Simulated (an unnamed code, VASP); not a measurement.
## AlGa3P4: VASP beside the unnamed code

```
CELL_PARAMETERS angstrom
5.45885 0.00000 0.00000
0.00000 5.45885 0.00000
0.00000 0.00000 5.45885
ATOMIC_POSITIONS crystal
Al 0.00000 0.00000 0.00000
P 0.24999 0.24999 0.24999
P 0.75001 0.75001 0.24999
P 0.75001 0.24999 0.75001
P 0.24999 0.75001 0.75001
Ga 0.50000 0.50000 0.00000
Ga 0.50000 0.00000 0.50000
Ga 0.00000 0.50000 0.50000
```

Alike in both runs: task single point; functional PBE0; k mesh 4 × 4 × 4; no spin polarisation.

|  | VASP | unnamed code |
| --- | --- | --- |
| version | VASP 6.6.1 | unnamed code |
| potentials or method | VASP PAW PBE potentials, release 64 (Al, P, Ga_d) | plane waves, PAW |
| plane-wave cutoff (eV) | 520 | 420 |
| occupations | gaussian, width 0.01 eV | fixed |
| valence electrons in the cell | 62 | 62 |

The unnamed code gave:

* gap on the k mesh at the Fermi level (eV): 2.97
* pressure (GPa): 0.3

Problem. Which values does VASP return?

Solution. gap on the k mesh at the Fermi level (eV): 2.99; pressure (GPa): 0.1.

The unnamed code's warnings: stress exchange threshold loose, stress scf threshold loose.

Time and hardware:

|  | VASP | unnamed code |
| --- | --- | --- |
| wall time | not given | 42 s |
| run on | 4 cores (one MPI rank each) | 4 threads |
| processor | Intel Xeon 6975P-C (Granite Rapids) | AMD EPYC 9R45 (Zen 5) |
| launch command | `mpirun -np 4 vasp_std > vasp.out` | `dft run input.yaml --threads 4 --pin off --max-ram 6451MiB --backend cpu --events-out ev --progress --plain --runs-dir out` |

Each time is that of a single run on a host shared with other jobs, which can slow it. A time includes anything else that the run computed. The unnamed code was a development build. These times show the scale of the cost.
